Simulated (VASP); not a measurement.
The system is B6C.

```
B C
1.0
    -2.63490    2.63490    2.63490
     2.63490   -2.63490    2.63490
     2.63490    2.63490   -2.63490
B C
6 1
Direct
  0.50000 0.75000 0.25000
  0.50000 0.25000 0.75000
  0.25000 0.50000 0.75000
  0.75000 0.50000 0.25000
  0.75000 0.25000 0.50000
  0.25000 0.75000 0.50000
  0.00000 0.00000 0.00000
```

The cell was generated, and may not be a known phase.

| Quantity | Value |
| --- | --- |
| Program | VASP 6.6.1 |
| Task | relaxation of cell and atoms |
| Functional | PBE |
| Potentials or basis | VASP PAW PBE potentials, release 64 (B, C) |
| Cutoff | 600 eV |
| k mesh | 4 × 4 × 4 |
| Occupations | gaussian, width 0.2 eV |
| Spin | no spin polarisation |

At the start: pressure -21.1 GPa; volume 10.45 Å³/atom.

Task: Where does the relaxation end?

Result: Over 3 steps the energy falls by 138.6 meV/atom and the volume is 8.63 Å³/atom (-17.4 %); space group Im-3m (No. 229, to 0.1 Å) before and after.

Step by step:
```csv
step,energy change (eV),largest force (eV/Å),pressure (GPa),volume (Å³)
1,0.0000,0.0000,-21.10,73.17
2,-0.9628,0.0000,2.53,59.54
3,-0.9701,0.0000,0.09,60.44
```

Final structure:
```
B C
1.0
    -2.47229    2.47229    2.47229
     2.47229   -2.47229    2.47229
     2.47229    2.47229   -2.47229
B C
6 1
Cartesian
  1.2361 0.0000 2.4723
  1.2361 2.4723 0.0000
  2.4723 1.2361 0.0000
  0.0000 1.2361 2.4723
  0.0000 2.4723 1.2361
  2.4723 0.0000 1.2361
  0.0000 0.0000 0.0000
```

Caveat: the k points lie up to 0.45 Å⁻¹ apart in the final cell, too coarse for converged energies and pressures of a metal; the volume moved by over 15 % at a fixed basis, so the end points are rough; the highest band is partly filled, so the run has too few bands.

The PBE cell relaxation behind this (7 atoms in its input) took 28 s of wall time on one MPI rank of Intel Xeon (Emerald Rapids). The command was `mpirun -np 1 vasp_std > vasp.out`. The host was shared with other jobs, which can slow a run.
